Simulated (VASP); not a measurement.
Tc3Ge:

```xyz
4
Lattice="0.0000 3.0570 3.0570 3.0570 0.0000 3.0570 3.0570 3.0570 0.0000" Properties=species:S:1:pos:R:3 pbc="T T T"
Tc    1.5285    1.5285    1.5285
Tc    4.5854    4.5854    4.5854
Tc    3.0570    3.0570    3.0570
Ge    0.0000    0.0000    0.0000
```

Base run:

| Item | Value |
| --- | --- |
| Program | VASP 6.6.1 |
| Functional | LDA |
| Potentials or basis | VASP PAW LDA potentials, release 64 (Tc_pv, Ge_d) |
| Cutoff | 500 eV |
| k mesh | 8 × 8 × 8 |
| Occupations | methfessel-paxton, width 0.05 eV |
| Spin | no spin polarisation |

Its results: band gap on the k mesh zero (an odd number of electrons rules out a gap without spin polarisation); pressure -10.4 GPa.

Question: The run is repeated on the same cell with these changes: k mesh from 8 × 8 × 8 to 5 × 5 × 5. What comes out?

Answer: Band gap on the k mesh zero (an odd number of electrons rules out a gap without spin polarisation); pressure -10.0 GPa.

Caveats: the cell stands under tension.

Cost: of two timed runs behind this (LDA single point; inputs of 4 atoms), the shorter took 30 s of wall time and the longer 61 s, on one MPI rank of Intel Xeon 8259CL. Launch command: `mpirun -np 1 vasp_std > vasp.out`. The hosts were shared with other jobs, which can slow a run.
